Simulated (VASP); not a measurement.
Input of a VASP 6.6.1 run:

File INCAR:

```
PREC     = Accurate       # precision mode
ENCUT    = 520            # plane-wave cutoff, eV
EDIFF    = 1E-6           # SCF threshold, eV
ISMEAR   = -1             # smearing method
SIGMA    = 0.05           # smearing width, eV
LREAL    = F              # projectors in reciprocal space
LASPH    = T              # aspherical terms in the spheres
NELM     = 60             # most SCF steps
ALGO     = Fast           # electronic algorithm
ISIF     = 2              # what is computed and relaxed
LWAVE    = F              # write WAVECAR
LCHARG   = F              # write CHGCAR
GGA      = PE             # functional
NBANDS   = 10             # bands
```

Contents of KPOINTS:

```
regular mesh
0
Gamma
  7 7 7
```

POSCAR

```
Cs
1.0
   -2.7072155016      2.7072155016      3.9405877901
    2.7072155016     -2.7072155016      3.9405877901
    2.7072155016      2.7072155016     -3.9405877901
Cs
1
Direct
    0.0000000000      0.0000000000      0.0000000000
```

Potentials or basis: VASP PAW PBE potentials, release 64 (Cs_sv).

Run with:

```bash
$ cat potpaw_PBE.64/Cs_sv/POTCAR > POTCAR
$ mpirun -np 1 vasp_std > vasp.out
```

Question: What does it give for the band gap on the k mesh?

Answer: Zero (an odd number of electrons rules out a gap without spin polarisation).

Question: Predict the pressure.

Answer: 0.0 GPa.

Caveat: spin-orbit coupling is left out, which moves the levels of the heavy elements.

Run time: the PBE single point behind this needed 32 s on one MPI rank of Intel Xeon Platinum 8259CL (Skylake/Cascade Lake). The host was shared with other jobs.
